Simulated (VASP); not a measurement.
Set up this calculation in VASP 6.6.1, as the native input.

- Task: single point
- Functional: r2SCAN
- Potentials or basis: VASP PAW PBE potentials, release 64 (Cu, La, Te)
- Cutoff: 520 eV
- k mesh: 6 × 6 × 6
- Occupations: gaussian, width 0.01 eV
- Spin: no spin polarisation
- Dipole correction: no
- Further INCAR settings: ALGO = Normal; EDIFF = 1e-07; NBANDS = 25

The system is LaCuTe2.

```
Cu La Te
1.0
     2.19311    1.29204    6.74954
    -2.19311    1.29204    6.74954
     0.00000   -2.58407    6.74954
Cu La Te
1 1 2
Direct
  0.00000 0.00000 0.00000
  0.50000 0.50000 0.50000
  0.26481 0.26481 0.25450
  0.73519 0.73519 0.74550
```

This cell differs from its parent crystal: uniaxial x strain -2.0%.

These files were run (other wordings do the same):

POSCAR

```
LaCuTe2
1.0
    2.1931148760      1.2920361878      6.7495388576
   -2.1931148760      1.2920361878      6.7495388576
    0.0000000000     -2.5840723756      6.7495388576
Cu La Te
1 1 2
Direct
    1.0000000000      0.0000000000      0.0000000000
    0.5000000000      0.5000000000      0.5000000000
    0.2648103425      0.2648103425      0.2545037776
    0.7351896575      0.7351896575      0.7454962224
```

INCAR.step1

```
SYSTEM = LaCuTe2
ALGO     = Normal         ! electronic algorithm
EDIFF    = 1E-4           ! SCF threshold, eV
ENCUT    = 520            ! plane-wave cutoff, eV
GGA      = PE             ! functional
ISMEAR   = 0              ! smearing method
LASPH    = .True.         ! aspherical terms in the spheres
LCHARG   = .False.        ! write CHGCAR
LREAL    = .False.        ! projectors in reciprocal space
LWAVE    = .True.         ! write WAVECAR
NBANDS   = 25             ! bands
NELM     = 60             ! most SCF steps
PREC     = Accurate       ! precision mode
SIGMA    = 0.01           ! smearing width, eV
```

INCAR.step2

```
SYSTEM = LaCuTe2
ALGO     = Normal         ! electronic algorithm
EDIFF    = 1E-7           ! SCF threshold, eV
ENCUT    = 520            ! plane-wave cutoff, eV
ISIF     = 2              ! what is computed and relaxed
ISMEAR   = 0              ! smearing method
ISTART   = 1            
LASPH    = .True.         ! aspherical terms in the spheres
LCHARG   = .False.        ! write CHGCAR
LMIXTAU  = .True.       
LREAL    = .False.        ! projectors in reciprocal space
LWAVE    = .False.        ! write WAVECAR
METAGGA  = R2SCAN         ! meta-GGA
NBANDS   = 25             ! bands
NELM     = 60             ! most SCF steps
PREC     = Accurate       ! precision mode
SIGMA    = 0.01           ! smearing width, eV
```

KPOINTS

```
k-points
0
Gamma
  6 6 6
  0 0 0
```

Potentials or basis: VASP PAW PBE potentials, release 64 (Cu, La, Te).

Run with:

```bash
$ cat potpaw_PBE.64/Cu/POTCAR potpaw_PBE.64/La/POTCAR potpaw_PBE.64/Te/POTCAR > POTCAR
$ cp INCAR.step1 INCAR
$ mpirun -np 1 vasp_std > vasp.out
$ cp INCAR.step2 INCAR
$ mpirun -np 1 vasp_std > vasp.out
```

Results of the run:

```json
{"Pressure": "1.0 GPa", "Largest force": "0.011 eV/Å", "Band gap on the k mesh": "0.86 eV (least direct gap 1.38 eV)"}
```

Caveat: the cell differs from its parent crystal (uniaxial x strain -2.0%); the PAW data sets were made with another functional, which shifts forces and pressure a little; spin-orbit coupling is left out, which moves the levels of the heavy elements.

Wall time 25 min on 1 thread of Intel(R) Xeon(R) 6975P-C (Granite Rapids) (shared host), peak memory 0.59 GiB.
